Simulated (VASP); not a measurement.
Write the native input for VASP 6.6.1 that does the following.

```
Task                   : single point
Functional             : PBE
Potentials or basis    : VASP PAW PBE potentials, release 64 (Co_sv, O)
Cutoff                 : 700 eV
k mesh                 : 10 × 10 × 10
Occupations            : gaussian, width 0.05 eV
Spin                   : collinear spin, antiferromagnetic start
Starting moments       : [2.81, -2.81, 0.0, 0.0] μB
Hubbard terms          : Co d U = 3.3 eV
Dipole correction      : no
Further INCAR settings : ALGO = Normal; EDIFF = 1e-06; NBANDS = 35
```

The structure of CoO lies in POSCAR:

```
CoO
1.0
   -2.1452009070     -2.1452009070      4.3205016417
   -4.3205016417     -2.1452009070      2.1452009070
   -2.1452009070     -4.3205016417      2.1452009070
Co O
2 2
Direct
    0.0000000000      0.0000000000      0.0000000000
    0.5000000000      0.5000000000      0.5000000000
    1.2499999996     -0.7500000004     -0.7500000004
    1.7500000004     -0.2499999996     -0.2499999996
```

One way to write it, as run:

INCAR

```
  PREC = Accurate
  ENCUT = 700
  EDIFF = 1E-6
  ISMEAR = 0
  SIGMA = 0.05
  LREAL = False
  LASPH = True
  NELM = 200
  ALGO = Normal
  ISIF = 2
  LWAVE = False
  LCHARG = True
  ISPIN = 2
  MAGMOM = 2.81 -2.81 0 0
  LORBIT = 11
  LMAXMIX = 4
  LDAU = True
  LDAUTYPE = 2
  LDAUL = 2 -1
  LDAUU = 3.3 0
  LDAUJ = 0 0
  LDAUPRINT = 1
  GGA = PE
  LELF = True
  LVHAR = True
  NBANDS = 35
  GGA_COMPAT = False
```

KPOINTS

```
regular mesh
0
Gamma
  10 10 10
```

Potentials or basis: VASP PAW PBE potentials, release 64 (Co_sv, O).

The run is started by

```bash
$ cat potpaw_PBE.64/Co_sv/POTCAR potpaw_PBE.64/O/POTCAR > POTCAR
$ mpirun -np 1 vasp_std > vasp.out
```

It gave:

```
Pressure                                              : -8.9 GPa
Band gap on the k mesh                                : zero (filled and empty bands overlap)
Net moment                                            : 0.00 μB per cell
Site moments                                          : Co +2.64, -2.64; O +0.00 μB
Valence electrons inside the program's atomic spheres : Co 14.86; O 4.98
```

Caveat: the cell stands under tension.

Run time: 27 min on 1 thread of Intel(R) Xeon(R) Platinum 8375C CPU @ 2.90GHz (Ice Lake) (shared host), peak memory 0.64 GiB.
